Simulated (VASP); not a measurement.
Wanted: the native input for a VASP 6.6.1 run.

```
Task                   : single point
Functional             : PBE
Potentials or basis    : VASP PAW PBE potentials, release 64 (Bi_d)
Cutoff                 : 520 eV
k mesh                 : 9 × 9 × 1
Occupations            : gaussian, width 0.02 eV
Spin                   : no spin polarisation
Dipole correction      : yes
Further INCAR settings : ALGO = Normal; EDIFF = 1e-06; NBANDS = 22
```

The structure of Bi lies in POSCAR:

```
Bi
1.0
    4.4190000000      0.0000000000      0.0000000000
   -2.2095000000      3.8269662593      0.0000000000
    0.0000000000      0.0000000000     28.0000000000
Bi
2
Direct
    0.3333333333      0.6666666667      0.5131964286
    0.6666666667      0.3333333333      0.4868035714
```

One way to write it, as run:

INCAR

```
SYSTEM = Bi
PREC = Accurate
ENCUT = 520
EDIFF = 1E-6
ISMEAR = 0
SIGMA = 0.02
LREAL = .FALSE.
LASPH = .TRUE.
NELM = 80
ALGO = Normal
ISIF = 2
LWAVE = .FALSE.
LCHARG = .FALSE.
LDIPOL = .TRUE.
IDIPOL = 3
DIPOL = 0.5 0.5 0.500
GGA = PE
NBANDS = 22
```

KPOINTS

```
Automatic mesh
0
G
  9 9 1
  0 0 0
```

Potentials or basis: VASP PAW PBE potentials, release 64 (Bi_d).

Command:

```console
$ cat potpaw_PBE.64/Bi_d/POTCAR > POTCAR
$ mpirun -np 1 vasp_std > vasp.out
```

Results of the run:

```yaml
Largest_force: 3.532 eV/Å
Band_gap_on_the_k_mesh: zero (band 15 reaches -2.34 eV, above the bottom of band 16 at -2.55 eV)
```

Caveat: spin-orbit coupling is left out, which moves the levels of the heavy elements.

It took 2.1 min on 1 thread of Intel(R) Xeon(R) 6975P-C (Granite Rapids) (shared host), peak memory 0.59 GiB.
